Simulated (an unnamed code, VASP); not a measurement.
**CuO: VASP beside the unnamed code**

```
Cu O
1.0
     2.04435   -2.04232    0.15961
     2.04435    2.04232    0.15961
    -0.39731    0.00000    5.07650
Cu O
2 2
Direct
  0.00000 0.50000 0.00000
  0.50000 0.00000 0.50000
  0.50004 0.49996 0.25000
  0.49996 0.50004 0.75000
```

Alike in both runs: functional PBEsol; k mesh 16 × 16 × 8; occupations gaussian, width 0.1 eV; no spin polarisation.

The unnamed code relaxed the structure, and its values are those at the end. VASP's run is a single point on that final structure, the one shown.

|  | VASP | unnamed code |
| --- | --- | --- |
| version | VASP 6.6.1 | unnamed code |
| potentials or method | VASP PAW PBE potentials, release 64 (Cu, O) | scalar-relativistic, plane waves, PAW |
| plane-wave cutoff (eV) | 520 | 420 |
| valence electrons in the cell | 34 | 50 |

```tsv
	VASP	unnamed code	unnamed code less VASP
gap on the k mesh at the Fermi level (eV)	none	none	-
pressure (GPa)	0.8	0.0	-0.76
```

VASP's potentials were made for PBE, not for PBEsol. A gap of «none» marks a metal or a gap that the smearing closes. With one functional, cell and mesh, what is left measures potentials, basis and numerics. VASP's potentials hold 34 valence electrons a cell and the unnamed code's 50, so a difference there can come from the potentials and not from the codes.

How long it took:

|  | VASP | unnamed code |
| --- | --- | --- |
| wall time | not given | 32 min |
| run on | 1 core | 1 thread |
| processor | Intel Xeon 8259CL | Intel Xeon at 2.5 GHz (Skylake/Cascade Lake) |
| launch command | `mpirun -np 1 vasp_std > vasp.out` | `dft run input.yaml --threads 1 --pin off --max-ram 2560MiB --backend cpu --events-out ev --progress --plain --runs-dir out` |

Each run was timed once on a shared host, so it is rough. The unnamed code's time covers its whole relaxation, of 22 steps. The unnamed code was a development build.
